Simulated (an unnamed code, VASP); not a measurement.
# One calculation of CsSi6P8, two programs

```
CELL_PARAMETERS angstrom
0.00000 5.18173 5.18173
5.18173 0.00000 5.18173
5.18173 5.18173 0.00000
ATOMIC_POSITIONS crystal
Cs 0.50000 0.50000 0.50000
Si 0.50000 0.00000 0.50000
Si 0.50000 0.00000 0.00000
Si 0.00000 0.00000 0.50000
Si 0.00000 0.50000 0.00000
Si 0.00000 0.50000 0.50000
Si 0.50000 0.50000 0.00000
P 0.85757 0.42729 0.85757
P 0.14243 0.14243 0.14243
P 0.85757 0.85757 0.85757
P 0.57271 0.14243 0.14243
P 0.85757 0.85757 0.42729
P 0.42729 0.85757 0.85757
P 0.14243 0.14243 0.57271
P 0.14243 0.57271 0.14243
```

Alike in both runs: task relaxation of cell and atoms; functional PBE; k mesh 4 × 4 × 4; occupations gaussian, width 0.1 eV; no spin polarisation.

|  | VASP | unnamed code |
| --- | --- | --- |
| version | VASP 6.6.1 | unnamed code |
| potentials or method | VASP PAW PBE potentials, release 64 (Cs_sv, Si, P), cutoff 600 eV | scalar-relativistic, plane waves, PAW |
| valence electrons in the cell | 73 | 73 |

```csv
,VASP,unnamed code,unnamed code less VASP
"gap on the k mesh at the Fermi level, each at its own relaxed structure (eV)",none,none,-
relaxed volume (Å³/atom),22.01,21.97,-0.039
relaxed cell length with the largest relative difference (Å),7.758,7.753,-0.0046
```

A gap of «none» marks a metal or a gap that the smearing closes.

Spin-orbit coupling is off throughout. Noted on VASP's run: the volume moved by over 15 %.

Run times:

- unnamed code: 133 s of wall time on 1 thread of an Intel Xeon at 2.5 GHz (Skylake/Cascade Lake), started by `dft run input.yaml --threads 1 --pin off --max-ram 2560MiB --backend cpu --events-out ev --progress --plain --runs-dir out`.

Each run was timed once on a shared host, so it is rough. The unnamed code's time covers its whole relaxation, of 5 steps. The unnamed code was a development build. These times show the scale of the cost.
